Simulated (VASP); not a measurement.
# CeO2 in VASP: a series of runs

Runs on CeO2. Level: r2SCAN. Tasks: single point.

All numbers are computed with VASP 6.6.1; they aren't measurements. Logs are shortened: lines on timing, memory, paths and dates and some standing lists are left out, and cuts for length are marked.

### Step 1. The cell of the first run

Symmetry: Fm-3m, No. 225, cubic system. The conventional cell has a = 5.561 Å, b = 5.561 Å, c = 5.561 Å, α = 90.00°, β = 90.00°, γ = 90.00°. Within 3.2 Å of Ce (site symmetry m-3m) lie 8 O at 2.41 Å. Within 3.2 Å of O (site symmetry -43m) lie 4 Ce at 2.41 Å and 6 O at 2.78 Å.

### Step 2. Single point, r2SCAN (14.33 Å³/atom)

File POSCAR:

```
CeO2
1.0
    0.0000000000      2.7806940315      2.7806940315
    2.7806940315      0.0000000000      2.7806940315
    2.7806940315      2.7806940315      0.0000000000
Ce O
1 2
Direct
    0.0000000000      0.0000000000      0.0000000000
    0.2500000000      0.2500000000      0.2500000000
    0.7500000000      0.7500000000      0.7500000000
```

File INCAR.step1:

```
  ALGO = Normal
  EDIFF = 1E-4
  ENCUT = 520
  GGA = PE
  ISMEAR = 0
  LASPH = True
  LCHARG = False
  LREAL = False
  LWAVE = True
  NBANDS = 19
  NELM = 100
  PREC = Accurate
  SIGMA = 0.05
```

File INCAR.step2:

```
  ALGO = Normal
  EDIFF = 1E-7
  ENCUT = 520
  ISIF = 2
  ISMEAR = 0
  ISTART = 1
  LASPH = True
  LCHARG = True
  LELF = True
  LMIXTAU = True
  LREAL = False
  LVHAR = True
  LWAVE = False
  METAGGA = R2SCAN
  NBANDS = 19
  NELM = 100
  PREC = Accurate
  SIGMA = 0.05
```

File KPOINTS:

```
k-points
0
Gamma
  8 8 8
```

Potentials or basis: VASP PAW PBE potentials, release 64 (Ce, O).

Run with:

```sh
> cat potpaw_PBE.64/Ce/POTCAR potpaw_PBE.64/O/POTCAR > POTCAR
> cp INCAR.step1 INCAR
> mpirun -np 1 vasp_std > vasp.out
> cp INCAR.step2 INCAR
> mpirun -np 1 vasp_std > vasp.out
```

OUTCAR:

```text
EDIFF = 1E-7
   ENCUT = 520
   ISIF = 2
   ISMEAR = 0
   ISTART = 1
   LASPH = True
   LREAL = False
   METAGGA = R2SCAN
   NELM = 100
   PREC = Accurate

 ion  position               nearest neighbor table
   1  0.000  0.000  0.000-   2 2.41   3 2.41   3 2.41   3 2.41   3 2.41   2 2.41   2 2.41   2 2.41

   2  0.250  0.250  0.250-   1 2.41   1 2.41   1 2.41   1 2.41
   3  0.750  0.750  0.750-   1 2.41   1 2.41   1 2.41   1 2.41

  LATTYP: Found a face centered cubic cell.
 ALAT       =     5.5613880630

  Lattice vectors:

 A1 = (   0.0000000000,   2.7806940315,   2.7806940315)
 A2 = (   2.7806940315,   0.0000000000,   2.7806940315)
 A3 = (   2.7806940315,   2.7806940315,   0.0000000000)

Analysis of symmetry for initial positions (statically):
=====================================================================
 Subroutine PRICEL returns:
 Original cell was already a primitive cell.

 Routine SETGRP: Setting up the symmetry group for a
 face centered cubic supercell.

 Subroutine GETGRP returns: Found 48 space group operations
 (whereof 48 operations were pure point group operations)
 out of a pool of 48 trial point group operations.

The static configuration has the point symmetry O_h .

Analysis of symmetry for dynamics (positions and initial velocities):
=====================================================================
 Subroutine PRICEL returns:
 Original cell was already a primitive cell.

 Routine SETGRP: Setting up the symmetry group for a
 face centered cubic supercell.

 Subroutine GETGRP returns: Found 48 space group operations
 (whereof 48 operations were pure point group operations)
 out of a pool of 48 trial point group operations.

The dynamic configuration has the point symmetry O_h .

 Subroutine INISYM returns: Found 48 space group operations
 (whereof 48 operations are pure point group operations),
 and found     1 'primitive' translations

----------------------------------------------------------------------------------------

                                     Primitive cell

  volume of cell :      43.0021

  direct lattice vectors                    reciprocal lattice vectors
     0.000000000  2.780694031  2.780694031    -0.179811225  0.179811225  0.179811225
     2.780694031  0.000000000  2.780694031     0.179811225 -0.179811225  0.179811225
     2.780694031  2.780694031  0.000000000     0.179811225  0.179811225 -0.179811225

  length of vectors
     3.932495212  3.932495212  3.932495212     0.311442177  0.311442177  0.311442177

  position of ions in fractional coordinates (direct lattice)
     0.000000000  0.000000000  0.000000000
     0.250000000  0.250000000  0.250000000
     0.750000000  0.750000000  0.750000000

  ion indices of the primitive-cell ions
   primitive index   ion index
                 1           1
                 2           2
                 3           3

----------------------------------------------------------------------------------------

 KPOINTS: k-points

Automatic generation of k-mesh.
 Grid dimensions read from file:
 generate k-points for:    8    8    8

 Generating k-lattice:

  Cartesian coordinates                     Fractional coordinates (reciprocal lattice)
    -0.022476403  0.022476403  0.022476403     0.125000000  0.000000000  0.000000000
     0.022476403 -0.022476403  0.022476403     0.000000000  0.125000000  0.000000000
     0.022476403  0.022476403 -0.022476403     0.000000000  0.000000000  0.125000000

  Length of vectors
     0.038930272  0.038930272  0.038930272

  Shift w.r.t. Gamma in fractional coordinates (k-lattice)
     0.000000000  0.000000000  0.000000000

 Subroutine IBZKPT returns following result:
 ===========================================

 Found     29 irreducible k-points:

 Following reciprocal coordinates:
            Coordinates               Weight
  0.000000  0.000000  0.000000      1.000000
  0.125000  0.000000  0.000000      8.000000
  0.250000  0.000000  0.000000      8.000000
  0.375000  0.000000  0.000000      8.000000
  0.500000  0.000000  0.000000      4.000000
[... 41 lines left out ...]
  ---------------------------------------------------
  ext. energy  EPLUGINS =         0.00000000
  ---------------------------------------------------
  free energy    TOTEN  =       -53.93161883 eV

  energy without entropy =      -53.93161883  energy(sigma->0) =      -53.93161883

 E-fermi :   4.5761     XC(G=0): -11.5862

 val. band max:        4.2462456049   @ k =  -0.2500   0.2500   0.0000
 cond. band min:       6.1887818940   @ k =   0.5000   0.0000   0.0000
 fundamental gap:      1.9425362892
 Fermi energy:         4.5760712664

 k-point     1 :       0.0000    0.0000    0.0000
  band No.  band energies     occupation
      1     -29.4827      2.00000
      2     -12.8573      2.00000
      3     -11.9623      2.00000
      4     -11.1899      2.00000
      5     -11.1899      2.00000
      6     -11.1899      2.00000
[... 11 lines left out ...]
     18       7.0483      0.00000
     19       7.0483      0.00000

 k-point     2 :       0.1250    0.0000    0.0000
  band No.  band energies     occupation
      1     -29.4619      2.00000
      2     -13.2945      2.00000
      3     -12.0644      2.00000
      4     -11.2170      2.00000
      5     -11.2170      2.00000
      6     -10.7182      2.00000
[... 11 lines left out ...]
     18       6.9724      0.00000
     19       6.9724      0.00000

 k-point     3 :       0.2500    0.0000    0.0000
  band No.  band energies     occupation
      1     -29.4097      2.00000
      2     -13.9669      2.00000
      3     -12.3262      2.00000
      4     -11.2806      2.00000
      5     -11.2806      2.00000
      6      -9.9172      2.00000
[... 11 lines left out ...]
     18       6.8915      0.00000
     19       6.8915      0.00000

 k-point     4 :       0.3750    0.0000    0.0000
  band No.  band energies     occupation
      1     -29.3564      2.00000
      2     -14.4593      2.00000
      3     -12.5681      2.00000
      4     -11.3425      2.00000
      5     -11.3425      2.00000
      6      -9.2820      2.00000
[... 407 lines left out ...]
     18       6.7401      0.00000
     19       6.8513      0.00000

 k-point    23 :       0.5000    0.2500    0.1250
  band No.  band energies     occupation
      1     -29.3271      2.00000
      2     -14.4053      2.00000
      3     -13.4099      2.00000
      4     -11.4440      2.00000
      5     -10.4514      2.00000
      6      -9.4302      2.00000
[... 11 lines left out ...]
     18       6.7602      0.00000
     19       6.9890      0.00000

 k-point    24 :      -0.3750    0.2500    0.1250
  band No.  band energies     occupation
      1     -29.3094      2.00000
      2     -14.4432      2.00000
      3     -13.6461      2.00000
      4     -11.4755      2.00000
      5     -10.2883      2.00000
      6      -9.3564      2.00000
[... 11 lines left out ...]
     18       6.7642      0.00000
     19       7.0755      0.00000

 [... further k-points ...]

------------------------ aborting loop because EDIFF is reached ----------------------------------------

  FORCE on cell =-STRESS in cart. coord.  units (eV):
  Direction    XX          YY          ZZ          XY          YZ          ZX
  --------------------------------------------------------------------------------------
  -------------------------------------------------------------------------------------
  Total       -3.0499039     -3.0499039     -3.0499039     -0.0000000      0.0000000      0.0000000
  in kB     -113.6336959   -113.6336959   -113.6336959     -0.0000000      0.0000000      0.0000000
  external PRESSURE =    -113.6336959 kB  Pullay stress =       0.0000000 kB

 VOLUME and BASIS-vectors are now :
 -----------------------------------------------------------------------------
  energy-cutoff  :      520.00
  volume of cell :       43.00
      direct lattice vectors                 reciprocal lattice vectors
     0.000000000  2.780694031  2.780694031    -0.179811225  0.179811225  0.179811225
     2.780694031  0.000000000  2.780694031     0.179811225 -0.179811225  0.179811225
     2.780694031  2.780694031  0.000000000     0.179811225  0.179811225 -0.179811225

 POSITION                                       TOTAL-FORCE (eV/Angst)
 -----------------------------------------------------------------------------------
      0.00000      0.00000      0.00000        -0.000000      0.000000      0.000000
      1.39035      1.39035      1.39035        -0.000000     -0.000000     -0.000000
      4.17104      4.17104      4.17104         0.000000      0.000000      0.000000
 -----------------------------------------------------------------------------------
    total drift:                                0.000000     -0.000000      0.000000

  FREE ENERGIE OF THE ION-ELECTRON SYSTEM (eV)
  ---------------------------------------------------
  free  energy   TOTEN  =       -53.9316188284 eV

  energy  without entropy=      -53.9316188284  energy(sigma->0) =      -53.93161883
```

Wall time 94 s (1 thread of AMD EPYC 9R45 (Zen 5), shared host); peak memory 0.16 GiB.

Results:

* Free energy: -53.9316 eV
* Pressure: -11.4 GPa
* Band gap on the k mesh: 1.94 eV (least direct gap 2.05 eV)

Caveat: the cell stands under tension; the PAW data sets were made with another functional, which shifts forces and pressure a little; spin-orbit coupling is left out, which moves the levels of the heavy elements. A k mesh can miss the band edges.

### Step 3. Single point, r2SCAN (atom 3 (O) moved 0.05 Å along z)

File POSCAR:

```
CeO2
1.0
    0.0000000000      2.7186832541      2.7186832541
    2.7186832541      0.0000000000      2.7186832541
    2.7186832541      2.7186832541      0.0000000000
Ce O
1 2
Direct
    0.0000000000      0.0000000000      0.0000000000
    0.2500000000      0.2500000000      0.2500000000
    0.7591956281      0.7591956281      0.7408043719
```

File INCAR.step1:

```
PREC = Accurate ; ENCUT = 520
ISMEAR = 0 ; SIGMA = 0.05
LREAL = False ; LASPH = True
NELM = 60 ; NBANDS = 19
GGA = PE ; ALGO = Normal
EDIFF = 1E-4 ; LWAVE = True
LCHARG = False
```

File INCAR.step2:

```
PREC = Accurate ; ENCUT = 520
EDIFF = 1E-6 ; ISMEAR = 0
SIGMA = 0.05 ; LREAL = False
LASPH = True ; NELM = 60
ALGO = Normal ; ISIF = 2
LWAVE = False ; LCHARG = False
METAGGA = R2SCAN ; LMIXTAU = True
NBANDS = 19 ; ISTART = 1
```

File KPOINTS:

```
regular mesh
0
Gamma
  8 8 8
```

Potentials or basis: VASP PAW PBE potentials, release 64 (Ce, O).

Run with:

```sh
> cat potpaw_PBE.64/Ce/POTCAR potpaw_PBE.64/O/POTCAR > POTCAR
> cp INCAR.step1 INCAR
> mpirun -np 1 vasp_std > vasp.out
> cp INCAR.step2 INCAR
> mpirun -np 1 vasp_std > vasp.out
```

It took 3.7 min on 1 thread of AMD EPYC 9R45 (Zen 5), shared host; peak memory 0.21 GiB.

Results (log left out):

- Free energy: -54.0233 eV
- Pressure: -0.1 GPa
- Largest force: 0.365 eV/Å
- Band gap on the k mesh: 2.14 eV (least direct gap 2.27 eV)

Forces on the atoms (eV/Å):
```
Ce   0.000  0.000  0.175
O    0.000  0.000  0.191
O    0.000  0.000 -0.365
```

Stress tensor (GPa, compression positive):
```
-0.17  0.26  0.00
 0.26 -0.17  0.00
 0.00  0.00 -0.04
```

Levels at points of the mesh, in eV from the valence-band top:
```tsv
k point	band 9	band 10	band 11	band 12	band 13	band 14	band 15	band 16
(0.00, 0.00, 0.00)	-3.84	-0.67	-0.62	-0.57	2.54	2.55	2.57	2.70
(0.50, 0.00, 0.00)	-1.35	-1.20	-0.77	-0.75	2.15	2.36	2.37	2.57
(0.00, 0.00, 0.50)	-1.32	-1.24	-0.87	-0.85	2.14	2.38	2.38	2.55
(0.50, 0.50, 0.00)	-1.18	-0.91	-0.74	-0.62	2.28	2.29	2.30	2.44
(0.00, 0.50, 0.50)	-1.24	-0.86	-0.82	-0.60	2.28	2.29	2.30	2.45
```

Caveat: the cell differs from its parent crystal (atom 3 (O) moved 0.05 Å along z); the PAW data sets were made with another functional, which shifts forces and pressure a little; spin-orbit coupling is left out, which moves the levels of the heavy elements.

### Step 4. Single point, r2SCAN

This run uses another cell than the first one, of 13.39 Å³/atom.

File POSCAR:

```
CeO2
1.0
    0.0407802488      2.7186832541      2.7186832541
    2.7186832541      0.0407802488      2.7186832541
    2.7594635029      2.7594635029      0.0000000000
Ce O
1 2
Direct
    0.0000000000      0.0000000000      0.0000000000
    0.2500000000      0.2500000000      0.2500000000
    0.7500000000      0.7500000000      0.7500000000
```

File INCAR.step1:

```
SYSTEM = CeO2
  PREC = Accurate
  ENCUT = 520
  ISMEAR = 0
  SIGMA = 0.05
  LREAL = .FALSE.
  LASPH = .TRUE.
  NELM = 60
  NBANDS = 19
  GGA = PE
  ALGO = Normal
  EDIFF = 1E-4
  LWAVE = .TRUE.
  LCHARG = .FALSE.
```

File INCAR.step2:

```
SYSTEM = CeO2
  PREC = Accurate
  ENCUT = 520
  EDIFF = 1E-6
  ISMEAR = 0
  SIGMA = 0.05
  LREAL = .FALSE.
  LASPH = .TRUE.
  NELM = 60
  ALGO = Normal
  ISIF = 2
  LWAVE = .FALSE.
  LCHARG = .FALSE.
  METAGGA = R2SCAN
  LMIXTAU = .TRUE.
  NBANDS = 19
  ISTART = 1
```

File KPOINTS:

```
Automatic mesh
0
G
  8 8 8
  0 0 0
```

Run with:

```sh
> cat potpaw_PBE.64/Ce/POTCAR potpaw_PBE.64/O/POTCAR > POTCAR
> cp INCAR.step1 INCAR
> mpirun -np 1 vasp_std > vasp.out
> cp INCAR.step2 INCAR
> mpirun -np 1 vasp_std > vasp.out
```

It took 3.5 min on 1 thread of AMD EPYC 9R45 (Zen 5), shared host; peak memory 0.21 GiB.

The run converged. Its results:

```yaml
Free_energy: -54.0259 eV
Pressure: 0.0 GPa
Largest_force: 0.039 eV/Å
Band_gap_on_the_k_mesh: 2.16 eV (least direct gap 2.29 eV)
```

Forces on the atoms (eV/Å):
```
Ce   0.000  0.000  0.000
O    0.000  0.000 -0.039
O    0.000  0.000  0.039
```

Stress tensor (GPa, compression positive):
```
 0.02 -1.71  0.00
-1.71  0.02  0.00
 0.00  0.00 -0.11
```

Levels at points of the mesh, in eV from the valence-band top:
```tsv
k point	band 10	band 11	band 12	band 13	band 14	band 15
(0.00, 0.00, 0.00)	-0.61	-0.61	-0.60	2.55	2.57	2.59
(0.50, 0.00, 0.00)	-1.23	-0.84	-0.72	2.17	2.40	2.40
(0.50, 0.50, 0.00)	-0.96	-0.65	-0.62	2.30	2.31	2.32
(0.00, 0.00, 0.50)	-1.19	-0.86	-0.75	2.16	2.38	2.39
(0.50, 0.00, 0.50)	-0.81	-0.81	-0.61	2.29	2.31	2.32
```

Caveat: the PAW data sets were made with another functional, which shifts forces and pressure a little; spin-orbit coupling is left out, which moves the levels of the heavy elements. Spin polarisation is off, so any magnetic state and its effect on volume and gap are missing.

### Step 5. Single point, r2SCAN (atoms moved at random and the cell strained at random)

File POSCAR:

```
CeO2
1.0
   -0.0123049432      2.7278846859      2.7011864519
    2.7662210926      0.0111475026      2.6777340061
    2.7608795764      2.6990907239      0.0164890188
Ce O
1 2
Direct
    0.0106578060     -0.0039765637     -0.0011502112
    0.2485834596      0.2540267904      0.2542594628
    0.7407587344      0.7499497733      0.7468907483
```

File INCAR.step1:

```
SYSTEM = CeO2
ALGO     = Normal         ! electronic algorithm
EDIFF    = 1E-4           ! SCF threshold, eV
ENCUT    = 520            ! plane-wave cutoff, eV
GGA      = PE             ! functional
ISMEAR   = 0              ! smearing method
LASPH    = .TRUE.         ! aspherical terms in the spheres
LCHARG   = .FALSE.        ! write CHGCAR
LREAL    = .FALSE.        ! projectors in reciprocal space
LWAVE    = .TRUE.         ! write WAVECAR
NBANDS   = 19             ! bands
NELM     = 100            ! most SCF steps
PREC     = Accurate       ! precision mode
SIGMA    = 0.05           ! smearing width, eV
```

File INCAR.step2:

```
SYSTEM = CeO2
ALGO     = Normal         ! electronic algorithm
EDIFF    = 1E-7           ! SCF threshold, eV
ENCUT    = 520            ! plane-wave cutoff, eV
ISIF     = 2              ! what is computed and relaxed
ISMEAR   = 0              ! smearing method
ISTART   = 1            
LASPH    = .TRUE.         ! aspherical terms in the spheres
LCHARG   = .FALSE.        ! write CHGCAR
LMIXTAU  = .TRUE.       
LREAL    = .FALSE.        ! projectors in reciprocal space
LWAVE    = .FALSE.        ! write WAVECAR
METAGGA  = R2SCAN         ! meta-GGA
NBANDS   = 19             ! bands
NELM     = 100            ! most SCF steps
PREC     = Accurate       ! precision mode
SIGMA    = 0.05           ! smearing width, eV
```

File KPOINTS:

```
k-points
0
G
  8 8 8
  0 0 0
```

Run with:

```sh
> cat potpaw_PBE.64/Ce/POTCAR potpaw_PBE.64/O/POTCAR > POTCAR
> cp INCAR.step1 INCAR
> mpirun -np 1 vasp_std > vasp.out
> cp INCAR.step2 INCAR
> mpirun -np 1 vasp_std > vasp.out
```

It took 10 min on 1 thread of AMD EPYC 9R45 (Zen 5), shared host; peak memory 0.32 GiB.

It converged, with:

- Free energy: -53.9929 eV
- Pressure: 0.0 GPa
- Largest force: 0.466 eV/Å
- Band gap on the k mesh: 2.12 eV (least direct gap 2.25 eV)

Forces in eV/Å, atoms in the order of the input:
```
Ce   0.164 -0.261 -0.178
O   -0.237 -0.104 -0.102
O    0.073  0.365  0.280
```

Stress tensor (GPa, compression positive):
```
-4.73  0.13 -0.11
 0.13  1.10 -1.06
-0.11 -1.06  3.56
```

Levels at points of the mesh, in eV from the valence-band top:
| k point | band 9 | band 10 | band 11 | band 12 | band 13 | band 14 | band 15 | band 16 |
| --- | --- | --- | --- | --- | --- | --- | --- | --- |
| (0.00, 0.00, 0.00) | -3.84 | -0.80 | -0.62 | -0.53 | 2.51 | 2.52 | 2.55 | 2.67 |
| (0.50, 0.00, 0.00) | -1.41 | -1.25 | -0.93 | -0.85 | 2.12 | 2.34 | 2.36 | 2.54 |
| (0.00, 0.50, 0.00) | -1.33 | -1.28 | -0.92 | -0.77 | 2.12 | 2.34 | 2.36 | 2.53 |
| (0.50, 0.50, 0.00) | -1.14 | -1.10 | -0.76 | -0.48 | 2.24 | 2.28 | 2.28 | 2.42 |
| (0.00, 0.00, 0.50) | -1.31 | -1.29 | -0.92 | -0.80 | 2.12 | 2.35 | 2.36 | 2.52 |
| (0.50, 0.00, 0.50) | -1.15 | -1.12 | -0.68 | -0.55 | 2.25 | 2.27 | 2.28 | 2.42 |
| (0.00, 0.50, 0.50) | -1.28 | -0.93 | -0.90 | -0.55 | 2.26 | 2.26 | 2.28 | 2.42 |
| (0.50, 0.50, 0.50) | -1.40 | -1.21 | -0.75 | -0.73 | 2.13 | 2.33 | 2.34 | 2.55 |

Caveat: the cell differs from its parent crystal (atoms moved at random and the cell strained at random); the stress differs along the axes, from -5 to 4 GPa; the PAW data sets were made with another functional, which shifts forces and pressure a little; spin-orbit coupling is left out, which moves the levels of the heavy elements.

### Step 6. The runs side by side

```csv
cell,gap on the mesh (eV),pressure (GPa),largest force (eV/Å)
"a = 3.932 Å, angles 60.0°, 3 atoms, atomic positions A",1.94,-11.4,-
"a = 3.845 Å, angles 60.0°, 3 atoms, atomic positions B",2.14,-0.1,0.37
"a = 3.845, b = 3.845, c = 3.902 Å, angles 59.5, 59.5, 59.0°, 3 atoms, atomic positions A",2.16,0.0,0.04
"a = 3.839, b = 3.850, c = 3.861 Å, angles 58.8, 60.2, 60.7°, 3 atoms, atomic positions C",2.12,0.0,0.47
```

Alike in all rows: task single point; level r2SCAN; potentials or basis VASP PAW PBE potentials, release 64 (Ce, O); no spin polarisation; k mesh 8 × 8 × 8; cutoff (eV) 520; smearing gaussian 0.05 eV.

Caveats: the PAW data sets were made with another functional, which shifts forces and pressure a little; spin-orbit coupling is left out, which moves the levels of the heavy elements; the cell stands under tension (at least some runs); the stress differs along the axes, from -5 to 4 GPa (at least some runs).

Absolute energies hang on the potentials; compare differences alone.
